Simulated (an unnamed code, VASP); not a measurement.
# One calculation of BaSrAl4, two programs

```
Ba Sr Al
1.0
     0.00000    4.20257    4.20257
     4.20257    0.00000    4.20257
     4.20257    4.20257    0.00000
Ba Sr Al
1 1 4
Cartesian
  0.0000 0.0000 0.0000
  6.3039 6.3039 6.3039
  3.1517 5.2534 5.2534
  3.1517 3.1517 3.1517
  5.2534 3.1517 5.2534
  5.2534 5.2534 3.1517
```

Change from the starting cell: species swapped into the HfZrV4 type (F-43m, No. 216).

Alike in both runs: functional PBE; k mesh 8 × 8 × 8; occupations gaussian, width 0.1 eV; no spin polarisation.

The unnamed code relaxed the structure, and its values are those at the end. VASP's run is a single point on that final structure, the one shown.

|  | VASP | unnamed code |
| --- | --- | --- |
| version | VASP 6.6.1 | unnamed code |
| potentials or method | VASP PAW PBE potentials, release 64 (Ba_sv, Sr_sv, Al) | scalar-relativistic, plane waves, PAW |
| plane-wave cutoff (eV) | 520 | 420 |
| valence electrons in the cell | 32 | 32 |

The unnamed code gave:

| Item | Value |
| --- | --- |
| gap on the k mesh at the Fermi level (eV) | none |
| pressure (GPa) | 0.0 |

Problem. Estimate VASP's values.

Solution. gap on the k mesh at the Fermi level (eV): none; pressure (GPa): 0.2.

A gap of «none» marks a metal or a gap that the smearing closes.

Spin-orbit coupling is off throughout.

How long it took:

- unnamed code: 35 s of wall time on 1 thread of an Intel Xeon Platinum 8375C (Ice Lake), started by `dft run input.yaml --threads 1 --pin off --max-ram 2048MiB --backend cpu --events-out ev --progress --plain --runs-dir out`.

Each time is that of a single run on a shared host, so it is rough. The unnamed code's time covers its whole relaxation, of 4 steps. The unnamed code was a development build.
